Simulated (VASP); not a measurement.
# MgO in VASP: a series of runs

The runs below take MgO through single point, with PBE+D3(BJ).

All numbers are computed with VASP 6.6.1; they aren't measurements. Logs are shortened: lines on timing, memory, paths and dates and some standing lists are left out, and cuts for length are marked.

**1. The cell of the first run**

The cell holds a slab with vacuum, 2 atoms: a = 3.257 Å, b = 3.257 Å, c = 28.000 Å, α = 90.00°, β = 90.00°, γ = 120.00°.

**2. Single point, PBE+D3(BJ)**

INCAR reads:

```
SYSTEM = MgO
ALGO     = Normal         ! electronic algorithm
DIPOL    = 0.5 0.5 0.500
EDIFF    = 1E-6           ! SCF threshold, eV
ENCUT    = 520            ! plane-wave cutoff, eV
GGA      = PE             ! functional
GGA_COMPAT= .FALSE.      
IDIPOL   = 3            
ISIF     = 2              ! what is computed and relaxed
ISMEAR   = 0              ! smearing method
IVDW     = 12             ! dispersion correction
LASPH    = .TRUE.         ! aspherical terms in the spheres
LCHARG   = .FALSE.        ! write CHGCAR
LDIPOL   = .TRUE.       
LREAL    = .FALSE.        ! projectors in reciprocal space
LWAVE    = .FALSE.        ! write WAVECAR
NBANDS   = 11             ! bands
NELM     = 120            ! most SCF steps
NELMDL   = -8           
PREC     = Accurate       ! precision mode
SIGMA    = 0.02           ! smearing width, eV
```

KPOINTS reads:

```
k-points
0
G
  9 9 1
  0 0 0
```

POSCAR reads:

```
MgO
1.0
    3.2570000000      0.0000000000      0.0000000000
   -1.6285000000      2.8206447401      0.0000000000
    0.0000000000      0.0000000000     28.0000000000
Mg O
1 1
Direct
    0.3333333333      0.6666666667      0.5101964286
    0.6666666667      0.3333333333      0.4898035714
```

Potentials or basis: VASP PAW PBE potentials, release 64 (Mg, O).

On the command line:

```sh
cat potpaw_PBE.64/Mg/POTCAR potpaw_PBE.64/O/POTCAR > POTCAR
mpirun -np 1 vasp_std > vasp.out
```

OUTCAR:

```text
SYSTEM = MgO
   EDIFF = 1E-6
   ENCUT = 520
   GGA = PE
   ISIF = 2
   ISMEAR = 0
   IVDW = 12
   LASPH = .TRUE.
   LREAL = .FALSE.
   NELM = 120
   NELMDL = -8
   PREC = Accurate
 IVDW          = 12

 ion  position               nearest neighbor table
   1  0.333  0.667  0.510-   2 1.97   2 1.97   2 1.97
   2  0.667  0.333  0.490-   1 1.97   1 1.97   1 1.97

  LATTYP: Found a hexagonal cell.
 ALAT       =     3.2570000000
 C/A-ratio  =     8.5968682837

  Lattice vectors:

 A1 = (   3.2570000000,   0.0000000000,   0.0000000000)
 A2 = (  -1.6285000000,   2.8206447401,   0.0000000000)
 A3 = (   0.0000000000,   0.0000000000,  28.0000000000)

Analysis of symmetry for initial positions (statically):
=====================================================================
 Subroutine PRICEL returns:
 Original cell was already a primitive cell.

 Routine SETGRP: Setting up the symmetry group for a
 hexagonal supercell.

 Subroutine GETGRP returns: Found  6 space group operations
 (whereof  6 operations were pure point group operations)
 out of a pool of 24 trial point group operations.

The static configuration has the point symmetry C_3v.

Analysis of symmetry for dynamics (positions and initial velocities):
=====================================================================
 Subroutine PRICEL returns:
 Original cell was already a primitive cell.

 Routine SETGRP: Setting up the symmetry group for a
 hexagonal supercell.

 Subroutine GETGRP returns: Found  6 space group operations
 (whereof  6 operations were pure point group operations)
 out of a pool of 24 trial point group operations.

The dynamic configuration has the point symmetry C_3v.

 Subroutine INISYM returns: Found  6 space group operations
 (whereof  6 operations are pure point group operations),
 and found     1 'primitive' translations

----------------------------------------------------------------------------------------

                                     Primitive cell

  volume of cell :     257.2315

  direct lattice vectors                    reciprocal lattice vectors
     3.257000000  0.000000000  0.000000000     0.307031010  0.177264436  0.000000000
    -1.628500000  2.820644740  0.000000000     0.000000000  0.354528873  0.000000000
     0.000000000  0.000000000 28.000000000     0.000000000  0.000000000  0.035714286

  length of vectors
     3.257000000  3.257000000 28.000000000     0.354528873  0.354528873  0.035714286

  position of ions in fractional coordinates (direct lattice)
     0.333333333  0.666666667  0.510196429
     0.666666667  0.333333333  0.489803571
[... 78 lines left out ...]
   EFERMI =   0.00;   METHOD = LEGACY
   ISMEAR =     0;   SIGMA  =   0.02  broadening in eV -4-tet -1-fermi 0-gaus
   EFERMI_NEDOS =   21; number of points for ismear=-14 and -15
   IALGO  =     38    algorithm
   IMIX   =      4    mixing-type and parameters
     AMIX     =   0.40;   BMIX     =  1.00
     AMIX_MAG =   1.60;   BMIX_MAG =  1.00
  volume/ion in A,a.u.               =     128.62       867.94
  Fermi-wavevector in a.u.,A,eV,Ry     =   0.514830  0.972887  3.606216  0.265049
  Thomas-Fermi vector in A             =   1.529979
   LORBIT       =      0    0 simple, 1 ext, 2 COOP (PROOUT), +10 PAW based schemes
   GGA     = PE    functional components
   LHFCALC =     F    Hartree Fock is set to
   AEXX    =    0.0000 exact exchange contribution
   IVDW    =    12    specifies the selected vdW correction
   LEPSILON=     F    determine dielectric tensor
   LRPA    =     F    only Hartree local field effects (RPA)
 non-spin polarized calculation
 Gauss-broadening in eV      SIGMA  =   0.02
  energy-cutoff  :      520.00
  volume of cell :      257.23
 maximum number of plane-waves:      6996
   NGX = 13   NGY = 13   NGZ =105

 number of electron       8.0000006 magnetization

 dipolmoment           0.000000      0.000000     -0.230803 electrons x Angstroem

 Free energy of the ion-electron system (eV)
  ---------------------------------------------------
  ext. energy  EPLUGINS =         0.00000000
  ---------------------------------------------------
  free energy    TOTEN  =       -10.20088845 eV

  energy without entropy =      -10.20088845  energy(sigma->0) =      -10.20088845

 E-fermi :  -5.0514     XC(G=0):  -1.4436

 val. band max:       -5.1706065285   @ k =   0.0000   0.0000   0.0000
 cond. band min:      -3.5434812406   @ k =   0.0000   0.0000   0.0000
 fundamental gap:      1.6271252879
 Fermi energy:        -5.0513573637

 k-point     1 :       0.0000    0.0000    0.0000
  band No.  band energies     occupation
      1     -20.4823      2.00000
      2      -6.7366      2.00000
      3      -5.1706      2.00000
      4      -5.1706      2.00000
      5      -3.5435      0.00000
      6      -1.5932      0.00000
      7      -1.0436      0.00000
      8      -0.0556      0.00000
      9       1.1400      0.00000
     10       2.1386      0.00000
     11       2.8402      0.00000
[... 141 lines left out ...]
 k-point    12 :       0.3333    0.3333    0.0000
  band No.  band energies     occupation
      1     -20.0254      2.00000
      2      -6.6778      2.00000
      3      -6.5411      2.00000
      4      -5.3156      2.00000
      5       0.9125      0.00000
      6       1.1313      0.00000
      7       2.4583      0.00000
      8       4.4988      0.00000
      9       4.6128      0.00000
     10       4.7368      0.00000
     11       5.1027      0.00000

------------------------ aborting loop because EDIFF is reached ----------------------------------------

 vacuum level on the upper side and lower side of the slab       (xc-potential included)        -2.260         2.220

 Edisp (eV)   -0.16309

 E8    (eV) :    -0.0679

  FORCE on cell =-STRESS in cart. coord.  units (eV):
  Direction    XX          YY          ZZ          XY          YZ          ZX
  --------------------------------------------------------------------------------------
  -------------------------------------------------------------------------------------
  Total      -0.42200    -0.42200    -1.53801    -0.00000    -0.00000     0.00000
  in kB      -2.62845    -2.62845    -9.57956    -0.00000    -0.00000     0.00000
  external pressure =       -4.95 kB  Pullay stress =        0.00 kB

 VOLUME and BASIS-vectors are now :
 -----------------------------------------------------------------------------
  energy-cutoff  :      520.00
  volume of cell :      257.23
      direct lattice vectors                 reciprocal lattice vectors
     3.257000000  0.000000000  0.000000000     0.307031010  0.177264436  0.000000000
    -1.628500000  2.820644740  0.000000000     0.000000000  0.354528873  0.000000000
     0.000000000  0.000000000 28.000000000     0.000000000  0.000000000  0.035714286

 POSITION                                       TOTAL-FORCE (eV/Angst)
 -----------------------------------------------------------------------------------
     -0.00000      1.88043     14.28550        -0.000000      0.000000     -2.688444
      1.62850      0.94021     13.71450         0.000000     -0.000000      2.688444
 -----------------------------------------------------------------------------------
    total drift:                               -0.000000      0.000000      0.000091

  FREE ENERGIE OF THE ION-ELECTRON SYSTEM (eV)
  ---------------------------------------------------
  free  energy   TOTEN  =       -10.3639751811 eV

  energy  without entropy=      -10.3639751811  energy(sigma->0) =      -10.36397518

 vacuum level on the upper side and lower side of the slab        -1.700         2.878
```

OSZICAR:

```text
N       E                     dE             d eps       ncg     rms          rms(c)
DAV:   1     0.691907335864E+02    0.69191E+02   -0.25053E+03   280   0.467E+02
DAV:   2    -0.336451086071E+01   -0.72555E+02   -0.62695E+02   417   0.963E+01
DAV:   3    -0.136691222950E+02   -0.10305E+02   -0.10289E+02   341   0.558E+01
[... 19 lines left out ...]
DAV:  23    -0.102008747360E+02   -0.14082E-04   -0.16057E-06   300   0.655E-03    0.708E-04
DAV:  24    -0.102008833693E+02   -0.86334E-05   -0.47587E-07   300   0.178E-03    0.409E-04
DAV:  25    -0.102008862428E+02   -0.28735E-05   -0.12393E-07   300   0.110E-03    0.183E-04
DAV:  26    -0.102008881742E+02   -0.19314E-05   -0.40126E-08   294   0.625E-04    0.117E-04
DAV:  27    -0.102008884518E+02   -0.27753E-06   -0.41829E-09   326   0.202E-04
   1 F= -.10363975E+02 E0= -.10363975E+02  d E =-.101226E-18
```

Run time: 2 min. Hardware: 1 thread of Intel Xeon 8259CL, shared host; peak memory 0.34 GiB.

Results:

```
Free energy                : -10.3640 eV
Largest force              : 2.688 eV/Å
Band gap on the k mesh     : 1.63 eV
Dispersion energy per atom : -0.082 eV
```

Forces on the atoms (eV/Å):
```
Mg   0.000  0.000 -2.688
O    0.000  0.000  2.688
```

Levels at points of the mesh, in eV from the valence-band top:
| k point | band 2 | band 3 | band 4 | band 5 | band 6 | band 7 |
| --- | --- | --- | --- | --- | --- | --- |
| (0.00, 0.00, 0.00) | -1.57 | 0.00 | 0.00 | 1.63 | 3.58 | 4.13 |

**3. Single point, PBE+D3(BJ)**

INCAR reads:

```
PREC = Accurate
ENCUT = 520
EDIFF = 1E-6
ISMEAR = 0
SIGMA = 0.02
LREAL = F
LASPH = T
NELM = 120
ALGO = Normal
ISIF = 2
LWAVE = F
LCHARG = F
LDIPOL = T
IDIPOL = 3
DIPOL = 0.5 0.5 0.500
GGA = PE
IVDW = 12
NBANDS = 11
GGA_COMPAT = F
NELMDL = -8
```

KPOINTS reads:

```
regular mesh
0
Gamma
  9 9 1
```

POSCAR reads:

```
MgO
1.0
    3.2570000000      0.0000000000      0.0000000000
   -1.6285000000      2.8206447401      0.0000000000
    0.0000000000      0.0000000000     28.0000000000
Mg O
1 1
Direct
    0.3333333333      0.6666666667      0.5153035714
    0.6666666667      0.3333333333      0.4846964286
```

Potentials or basis: VASP PAW PBE potentials, release 64 (Mg, O).

On the command line:

```sh
cat potpaw_PBE.64/Mg/POTCAR potpaw_PBE.64/O/POTCAR > POTCAR
mpirun -np 1 vasp_std > vasp.out
```

OUTCAR:

```text
PREC = Accurate
   ENCUT = 520
   EDIFF = 1E-6
   ISMEAR = 0
   LREAL = F
   LASPH = T
   NELM = 120
   ISIF = 2
   GGA = PE
   IVDW = 12
   NELMDL = -8
 IVDW          = 12

 ion  position               nearest neighbor table
   1  0.333  0.667  0.515-   2 2.07   2 2.07   2 2.07
   2  0.667  0.333  0.485-   1 2.07   1 2.07   1 2.07

  LATTYP: Found a hexagonal cell.
 ALAT       =     3.2570000000
 C/A-ratio  =     8.5968682837

  Lattice vectors:

 A1 = (   3.2570000000,   0.0000000000,   0.0000000000)
[... 344 lines left out ...]

 Edisp (eV)   -0.16165

 E8    (eV) :    -0.0673

  FORCE on cell =-STRESS in cart. coord.  units (eV):
  Direction    XX          YY          ZZ          XY          YZ          ZX
  --------------------------------------------------------------------------------------
  -------------------------------------------------------------------------------------
  Total      -1.11906    -1.11906    -3.38863     0.00000     0.00000     0.00000
  in kB      -6.97013    -6.97013   -21.10621     0.00000     0.00000     0.00000
  external pressure =      -11.68 kB  Pullay stress =        0.00 kB

 VOLUME and BASIS-vectors are now :
 -----------------------------------------------------------------------------
  energy-cutoff  :      520.00
  volume of cell :      257.23
      direct lattice vectors                 reciprocal lattice vectors
     3.257000000  0.000000000  0.000000000     0.307031010  0.177264436  0.000000000
    -1.628500000  2.820644740  0.000000000     0.000000000  0.354528873  0.000000000
     0.000000000  0.000000000 28.000000000     0.000000000  0.000000000  0.035714286

 POSITION                                       TOTAL-FORCE (eV/Angst)
 -----------------------------------------------------------------------------------
     -0.00000      1.88043     14.42850         0.000000     -0.000000     -3.963475
      1.62850      0.94021     13.57150        -0.000000      0.000000      3.963475
 -----------------------------------------------------------------------------------
    total drift:                               -0.000000      0.000000      0.000058

  FREE ENERGIE OF THE ION-ELECTRON SYSTEM (eV)
  ---------------------------------------------------
  free  energy   TOTEN  =        -9.4084211963 eV

  energy  without entropy=       -9.4084211963  energy(sigma->0) =       -9.40842120

 vacuum level on the upper side and lower side of the slab        -2.219         3.482
```

Run time: 2 min. Hardware: 1 thread of Intel Xeon 8259CL, shared host; peak memory 0.34 GiB.

What came out:

```
Free energy                : -9.4084 eV
Largest force              : 3.963 eV/Å
Band gap on the k mesh     : 0.54 eV
Dispersion energy per atom : -0.081 eV
```

Forces in eV/Å, atoms in the order of the input:
```
Mg   0.000  0.000 -3.963
O    0.000  0.000  3.963
```

Levels at points of the mesh, in eV from the valence-band top:
```csv
k point,band 1,band 2,band 3,band 4,band 5,band 6,band 7,band 8,band 9
"(0.00, 0.00, 0.00)",-15.51,-2.47,0.00,0.00,0.54,2.77,3.37,4.37,5.64
```

Caveat: semilocal functionals underestimate gaps, and a narrow one can read as zero.

**4. Single point, PBE+D3(BJ)**

INCAR reads:

```
ALGO = Normal
DIPOL = 0.5 0.5 0.500
EDIFF = 1E-6
ENCUT = 520
GGA = PE
GGA_COMPAT = F
IDIPOL = 3
ISIF = 2
ISMEAR = 0
IVDW = 12
LASPH = T
LCHARG = F
LDIPOL = T
LREAL = F
LWAVE = F
NBANDS = 11
NELM = 120
NELMDL = -8
PREC = Accurate
SIGMA = 0.02
```

KPOINTS reads:

```
k-points
0
Gamma
  9 9 1
```

POSCAR reads:

```
MgO
1.0
    3.2570000000      0.0000000000      0.0000000000
   -1.6285000000      2.8206447401      0.0000000000
    0.0000000000      0.0000000000     28.0000000000
Mg O
1 1
Direct
    0.3333333333      0.6666666667      0.5025535714
    0.6666666667      0.3333333333      0.4974464286
```

On the command line:

```sh
cat potpaw_PBE.64/Mg/POTCAR potpaw_PBE.64/O/POTCAR > POTCAR
mpirun -np 1 vasp_std > vasp.out
```

Run time: 89 s. Hardware: 1 thread of Intel Xeon 8259CL, shared host; peak memory 0.34 GiB.

Results (log left out):

| Quantity | Value |
| --- | --- |
| Free energy | -11.0841 eV |
| Largest force | 0.675 eV/Å |
| Band gap on the k mesh | 3.21 eV (least direct gap 3.48 eV) |
| Dispersion energy per atom | -0.082 eV |

Forces on the atoms (eV/Å):
```
Mg   0.000  0.000 -0.675
O    0.000  0.000  0.675
```

Levels at points of the mesh, in eV from the valence-band top:
| k point | band 2 | band 3 | band 4 | band 5 | band 6 | band 7 |
| --- | --- | --- | --- | --- | --- | --- |
| (0.00, 0.00, 0.00) | -1.02 | -0.27 | -0.27 | 3.21 | 4.90 | 5.25 |

**5. Overview**

| cell | gap on the mesh (eV) | largest force (eV/Å) |
| --- | --- | --- |
| as given, atomic positions A | 1.63 | 2.69 |
| as given, atomic positions B | 0.54 | 3.96 |
| as given, atomic positions C | 3.21 | 0.67 |

Alike in all rows: task single point; level PBE+D3(BJ); potentials or basis VASP PAW PBE potentials, release 64 (Mg, O); no spin polarisation; k mesh 9 × 9 × 1; cutoff (eV) 520; smearing gaussian 0.02 eV.

Caveats: semilocal functionals underestimate gaps, and a narrow one can read as zero (at least some runs).

Total energies depend on the potentials used, so only differences within one code and one set of settings carry meaning.
